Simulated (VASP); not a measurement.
Write the native input for VASP 6.6.1 that does the following.

```yaml
Task: single point
Functional: PBE
Potentials_or_basis: VASP PAW PBE potentials, release 64 (Cd, Te, Se)
Cutoff: 520 eV
k_mesh: 12 × 12 × 2
Occupations: gaussian, width 0.01 eV
Spin: no spin polarisation
Dipole_correction: no
Further_INCAR_settings: ALGO = Normal; EDIFF = 1e-06; NBANDS = 66
```

The structure of Cd3Te2Se lies in POSCAR:

```
Cd3Te2Se
1.0
    4.5800623163      0.0000000000      0.0000000000
   -2.2900311582      3.9664503169      0.0000000000
    0.0000000000      0.0000000000     22.4844424722
Cd Te Se
6 4 2
Direct
    0.3333333333      0.6666666667      0.0065412946
    0.3333333333      0.6666666667      0.3335662651
    0.3333333333      0.6666666667      0.6601649249
    0.6666666667      0.3333333333      0.1601649249
    0.6666666667      0.3333333333      0.5065412946
    0.6666666667      0.3333333333      0.8335662651
    0.3333333333      0.6666666667      0.4608046980
    0.3333333333      0.6666666667      0.7879000870
    0.6666666667      0.3333333333      0.2879000870
    0.6666666667      0.3333333333      0.9608046980
    0.3333333333      0.6666666667      0.1260227205
    0.6666666667      0.3333333333      0.6260227205
```

The input as run:

INCAR

```
SYSTEM = Cd3Te2Se
  PREC = Accurate
  ENCUT = 520
  EDIFF = 1E-6
  ISMEAR = 0
  SIGMA = 0.01
  LREAL = .FALSE.
  LASPH = .TRUE.
  NELM = 80
  ALGO = Normal
  ISIF = 2
  LWAVE = .FALSE.
  LCHARG = .TRUE.
  GGA = PE
  LVHAR = .TRUE.
  NBANDS = 66
  KPAR = 4
```

KPOINTS

```
regular mesh
0
G
  12 12 2
  0 0 0
```

Potentials or basis: VASP PAW PBE potentials, release 64 (Cd, Te, Se).

The run is started by

```console
$ cat potpaw_PBE.64/Cd/POTCAR potpaw_PBE.64/Te/POTCAR potpaw_PBE.64/Se/POTCAR > POTCAR
$ mpirun -np 4 vasp_std > vasp.out
```

Results of the run:

The pressure is 0.1 GPa. The largest force is 0.012 eV/Å and the band gap on the k mesh is 0.26 eV.

Caveat: semilocal functionals underestimate gaps, and a narrow one can read as zero; spin-orbit coupling is left out, which moves the levels of the heavy elements.

It took 6.6 min on 4 MPI ranks on Oxide Virtual Turin-like Processor (shared host), peak memory 1.1 GiB a rank.
